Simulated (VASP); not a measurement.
# ZrO2 (I4/mmm) in VASP: single point with r2SCAN

Aim: the single point of ZrO2 with r2SCAN.

All numbers are computed with VASP 6.6.1; they aren't measurements. Logs are shortened: lines on timing, memory, paths and dates and some standing lists are left out, and cuts for length are marked.

### 1 The cell of the first run

Symmetry: I4/mmm, No. 139, tetragonal system. Conventional cell: a = 3.707 Å, b = 3.707 Å, c = 5.039 Å, α = 90.00°, β = 90.00°, γ = 90.00°. Within 3.0 Å of Zr (site symmetry 4/mmm) lie 8 O at 2.24 Å. O (site symmetry -4m2) has 4 Zr at 2.24 Å and 6 O at 2.52 to 2.62 Å within 3.0 Å.

### 2 Single point, r2SCAN, non-collinear spin, zero start, spin-orbit coupling (epitaxial xy strain +3.0%)

Contents of POSCAR:

```
ZrO2
1.0
    0.0000000000      2.6210549933      2.5196149172
    2.6210549933      0.0000000000      2.5196149172
    2.6210549933      2.6210549933      0.0000000000
Zr O
1 2
Direct
    0.0000000000      0.0000000000      0.0000000000
    0.2500000000      0.2500000000      0.2500000000
    0.7500000000      0.7500000000      0.7500000000
```

Contents of INCAR.step1:

```
ALGO = Normal ; EDIFF = 1E-4
ENCUT = 520 ; GGA = PE
GGA_COMPAT = False ; ISMEAR = 0
LASPH = True ; LCHARG = False
LMAXMIX = 4 ; LREAL = False
LSORBIT = True ; LWAVE = True
MAGMOM = 0 0 0 0 0 0 0 0 0 ; NBANDS = 37
NELM = 150 ; PREC = Accurate
SIGMA = 0.01
```

Contents of INCAR.step2:

```
ALGO = Normal ; EDIFF = 1E-6
ENCUT = 520 ; GGA_COMPAT = False
ISIF = 2 ; ISMEAR = 0
ISTART = 1 ; LASPH = True
LCHARG = False ; LMAXMIX = 4
LMIXTAU = True ; LORBIT = 11
LORBMOM = True ; LREAL = False
LSORBIT = True ; LWAVE = False
MAGMOM = 0 0 0 0 0 0 0 0 0 ; METAGGA = R2SCAN
NBANDS = 37 ; NELM = 150
PREC = Accurate ; SIGMA = 0.01
```

Contents of KPOINTS:

```
k-points
0
Gamma
  8 8 8
```

Potentials or basis: VASP PAW PBE potentials, release 64 (Zr_sv, O).

On the command line:

```console
$ cat potpaw_PBE.64/Zr_sv/POTCAR potpaw_PBE.64/O/POTCAR > POTCAR
$ cp INCAR.step1 INCAR
$ mpirun -np 1 vasp_ncl > vasp.out
$ cp INCAR.step2 INCAR
$ mpirun -np 1 vasp_ncl > vasp.out
```

OUTCAR:

```text
EDIFF = 1E-6
   ENCUT = 520
   ISIF = 2
   ISMEAR = 0
   ISTART = 1
   LASPH = True
   LORBIT = 11
   LREAL = False
   LSORBIT = True
   METAGGA = R2SCAN
   NELM = 150
   PREC = Accurate

 ion  position               nearest neighbor table
   1  0.000  0.000  0.000-   3 2.24   3 2.24   2 2.24   3 2.24   2 2.24   2 2.24   3 2.24   2 2.24

   2  0.250  0.250  0.250-   1 2.24   1 2.24   1 2.24   1 2.24
   3  0.750  0.750  0.750-   1 2.24   1 2.24   1 2.24   1 2.24

  LATTYP: Found a body centered tetragonal cell.
 ALAT       =     3.7067315193
 C/A-ratio  =     1.3594806660

  Lattice vectors:

 A1 = (   0.0000000000,  -2.6210549933,  -2.5196149172)
 A2 = (   0.0000000000,   2.6210549933,  -2.5196149172)
 A3 = (   2.6210549933,   0.0000000000,   2.5196149172)

Analysis of symmetry for initial positions (statically):
=====================================================================
 Subroutine PRICEL returns:
 Original cell was already a primitive cell.

 Routine SETGRP: Setting up the symmetry group for a
 body centered tetragonal supercell.

 Subroutine GETGRP returns: Found 16 space group operations
 (whereof 16 operations were pure point group operations)
 out of a pool of 16 trial point group operations.

The static configuration has the point symmetry D_4h.

Analysis of symmetry for dynamics (positions and initial velocities):
=====================================================================
 Subroutine PRICEL returns:
 Original cell was already a primitive cell.

 Routine SETGRP: Setting up the symmetry group for a
 body centered tetragonal supercell.

 Subroutine GETGRP returns: Found 16 space group operations
 (whereof 16 operations were pure point group operations)
 out of a pool of 16 trial point group operations.

The dynamic configuration has the point symmetry D_4h.

Analysis of structural, dynamic, and magnetic symmetry:
=====================================================================
 Subroutine PRICEL returns:
 Original cell was already a primitive cell.

 Routine SETGRP: Setting up the symmetry group for a
 body centered tetragonal supercell.

 Subroutine GETGRP returns: Found 16 space group operations
 (whereof 16 operations were pure point group operations)
 out of a pool of 16 trial point group operations.

The overall configuration has the point symmetry D_4h.

 Subroutine INISYM returns: Found 16 space group operations
[... 1118 lines left out ...]
      0.00000      0.00000      0.00000        -0.000000      0.000000     -0.000000
      1.31053      1.31053      1.25981         0.000000      0.000000      0.000000
      3.93158      3.93158      3.77942        -0.000000     -0.000000     -0.000000
 -----------------------------------------------------------------------------------
    total drift:                                0.000000      0.000000      0.000000

  FREE ENERGIE OF THE ION-ELECTRON SYSTEM (eV)
  ---------------------------------------------------
  free  energy   TOTEN  =       -45.8151377677 eV

  energy  without entropy=      -45.8151377677  energy(sigma->0) =      -45.81513777

 orbital moment (x)

 # of ion     p       d       tot
 ----------------------------------------
  1         0.000   0.000   0.000
  2         0.000   0.000   0.000
  3         0.000   0.000   0.000
 ----------------------------------------
            0.000   0.000   0.000

 orbital moment (y)

 # of ion     p       d       tot
 ----------------------------------------
  1         0.000   0.000   0.000
  2        -0.000   0.000  -0.000
  3         0.000   0.000   0.000
 ----------------------------------------
           -0.000   0.000  -0.000

 orbital moment (z)

 # of ion     p       d       tot
 ----------------------------------------
  1         0.000   0.000   0.000
  2         0.000   0.000   0.000
  3         0.000   0.000   0.000
 ----------------------------------------
            0.000   0.000   0.000

 Spin-Orbit-Coupling matrix elements

 Ion:    1  E_soc:     -0.1261611
 l=   1
     0.0000000    -0.0207316    -0.0207066
    -0.0207316     0.0000000    -0.0207316
    -0.0207066    -0.0207316     0.0000000
 l=   2
     0.0000000    -0.0000728     0.0000000    -0.0000728    -0.0002284
    -0.0000728     0.0000000    -0.0001739    -0.0000729    -0.0000579
     0.0000000    -0.0001739     0.0000000    -0.0001739     0.0000000
    -0.0000728    -0.0000729    -0.0001739     0.0000000    -0.0000579
    -0.0002284    -0.0000579     0.0000000    -0.0000579     0.0000000
 l=   3
     0.0000000     0.0000000     0.0000000     0.0000000     0.0000000     0.0000000     0.0000000
     0.0000000     0.0000000     0.0000000     0.0000000     0.0000000     0.0000000     0.0000000
     0.0000000     0.0000000     0.0000000     0.0000000     0.0000000     0.0000000     0.0000000
     0.0000000     0.0000000     0.0000000     0.0000000     0.0000000     0.0000000     0.0000000
[... 29 lines left out ...]
 l=   2
     0.0000000     0.0000000     0.0000000     0.0000000     0.0000000
     0.0000000     0.0000000     0.0000000     0.0000000     0.0000000
     0.0000000     0.0000000     0.0000000     0.0000000     0.0000000
     0.0000000     0.0000000     0.0000000     0.0000000     0.0000000
     0.0000000     0.0000000     0.0000000     0.0000000     0.0000000
 l=   3
     0.0000000     0.0000000     0.0000000     0.0000000     0.0000000     0.0000000     0.0000000
     0.0000000     0.0000000     0.0000000     0.0000000     0.0000000     0.0000000     0.0000000
     0.0000000     0.0000000     0.0000000     0.0000000     0.0000000     0.0000000     0.0000000
     0.0000000     0.0000000     0.0000000     0.0000000     0.0000000     0.0000000     0.0000000
     0.0000000     0.0000000     0.0000000     0.0000000     0.0000000     0.0000000     0.0000000
     0.0000000     0.0000000     0.0000000     0.0000000     0.0000000     0.0000000     0.0000000
     0.0000000     0.0000000     0.0000000     0.0000000     0.0000000     0.0000000     0.0000000

 total charge

# of ion       s       p       d       tot
------------------------------------------
    1        2.152   6.037   1.180   9.369
    2        1.567   3.539   0.000   5.106
    3        1.567   3.539   0.000   5.106
--------------------------------------------------
tot          5.286  13.116   1.180  19.582

 magnetization (x)

# of ion       s       p       d       tot
------------------------------------------
    1       -0.000   0.000   0.000  -0.000
    2        0.000   0.000   0.000   0.000
    3        0.000   0.000   0.000   0.000
--------------------------------------------------
tot          0.000   0.000   0.000   0.000

 magnetization (y)

# of ion       s       p       d       tot
------------------------------------------
    1        0.000   0.000  -0.000   0.000
    2       -0.000   0.000   0.000  -0.000
    3       -0.000   0.000   0.000  -0.000
--------------------------------------------------
tot         -0.000   0.000  -0.000  -0.000

 magnetization (z)

# of ion       s       p       d       tot
------------------------------------------
    1        0.000   0.000  -0.000  -0.000
    2        0.000   0.000   0.000   0.000
    3        0.000   0.000   0.000   0.000
--------------------------------------------------
tot          0.000   0.000  -0.000  -0.000
```

OUTCAR.step1:

```text
EDIFF = 1E-4
   ENCUT = 520
   GGA = PE
   ISMEAR = 0
   LASPH = True
   LREAL = False
   LSORBIT = True
   NELM = 150
[... 1247 lines left out ...]
     0.0000000     0.0000000     0.0000000     0.0000000     0.0000000     0.0000000     0.0000000
     0.0000000     0.0000000     0.0000000     0.0000000     0.0000000     0.0000000     0.0000000
     0.0000000     0.0000000     0.0000000     0.0000000     0.0000000     0.0000000     0.0000000
     0.0000000     0.0000000     0.0000000     0.0000000     0.0000000     0.0000000     0.0000000
     0.0000000     0.0000000     0.0000000     0.0000000     0.0000000     0.0000000     0.0000000

=======================================================================

 ========================================================
```

Run time: 7.1 min. Hardware: 1 thread of Intel Xeon 6975P-C (Granite Rapids), shared host; peak memory 0.35 GiB.

Results:

* Free energy: -45.8151 eV
* Pressure: -11.1 GPa
* Net moment: 0.00 μB per cell
* Valence electrons inside the program's atomic spheres: Zr 9.37; O 5.11

Stress tensor (GPa, compression positive):
```
-16.75   0.00   0.00
  0.00 -16.75   0.00
  0.00   0.00   0.22
```

Moments on the atoms (μB; x, y, z):
```
Zr  0.00 0.00 0.00
O   0.00 0.00 0.00
O   0.00 0.00 0.00
```

Caveat: the cell differs from its parent crystal (epitaxial xy strain +3.0%); the PAW data sets were made with another functional, which shifts forces and pressure a little.
